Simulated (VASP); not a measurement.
Runs of VASP 6.6.1 on Sc. The structure is that of space group Im-3m (No. 229), or close to it. The cells are those of the table. 

```tsv
task	cell	cutoff (eV)	gap on the mesh (eV)	pressure (GPa)
single point	a = 3.227 Å, angles 109.5°, 1 atom	500	none	-1.9
single point	a = 3.163 Å, angles 109.5°, 1 atom	500	none	1.1
single point	a = 3.206 Å, angles 109.5°, 1 atom	500	none	-1.0
electric field gradients	a = 3.142 Å, angles 109.5°, 1 atom	400	none	(a)
electric field gradients	a = 3.227 Å, angles 109.5°, 1 atom	400	none	(b)
```

Alike in all rows: level PBE; potentials or basis VASP PAW PBE potentials, release 64 (Sc_sv); no spin polarisation; k mesh 13 × 13 × 13; smearing fermi-dirac 0.05 eV.

Estimate the missing entries.

(a) 2.3; (b) -2.0.

A gap of «none» marks levels without a gap at the run's occupations.

Time and hardware: 5 timed runs behind this took 12 to 13 s of wall time each (median 12 s), on one MPI rank of Intel Xeon 6975P-C (Granite Rapids). Launch command: `mpirun -np 1 vasp_std > vasp.out`. The hosts were shared with other jobs.
